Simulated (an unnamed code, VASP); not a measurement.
Two plane-wave programs on BaTiO3

```
Ba Ti O
1.0
     8.00974    0.00000    0.00000
     0.01125    4.00485    0.00000
     0.01125    0.01122    4.00484
Ba Ti O
2 2 6
Direct
  0.00000 0.00000 0.00000
  0.50000 0.00000 0.00000
  0.24360 0.48720 0.48720
  0.74360 0.48720 0.48720
  0.25545 0.51090 0.01930
  0.75545 0.51090 0.01930
  0.00965 0.51090 0.51090
  0.50965 0.51090 0.51090
  0.25545 0.01930 0.51090
  0.75545 0.01930 0.51090
```

Alike in both runs: task single point; functional r2SCAN; k mesh 3 × 6 × 6; no spin polarisation; Hubbard terms Ti d U = 2.45 eV.

|  | VASP | unnamed code |
| --- | --- | --- |
| version | VASP 6.6.1 | unnamed code |
| potentials or method | VASP PAW PBE potentials, release 64 (Ba_sv, Ti_sv, O) | PAW plane waves |
| plane-wave cutoff (eV) | 520 | 500 |
| occupations | fermi-dirac, width 0.1 eV | fermi-dirac |
| valence electrons in the cell | 80 | 80 |

|  | VASP | unnamed code | unnamed code less VASP |
| --- | --- | --- | --- |
| pressure (GPa) | 5.8 | 2.5 | -3.23 |
| traceless stress, the component that is largest in VASP (GPa) | -0.18 | -0.04 | +0.138 |
| rms of the force components (eV/Å) | 0.295 | 0.095 | -0.2002 |

VASP's potentials were made for PBE, not for r2SCAN. The programs project onto different local orbitals, so the same U acts differently, and such runs can settle in different states. Atom by atom the forces differ by 0.201 eV/Å (rms over components). The unnamed code's warnings: structure snapped to symmetry.

Spin-orbit coupling is off throughout.
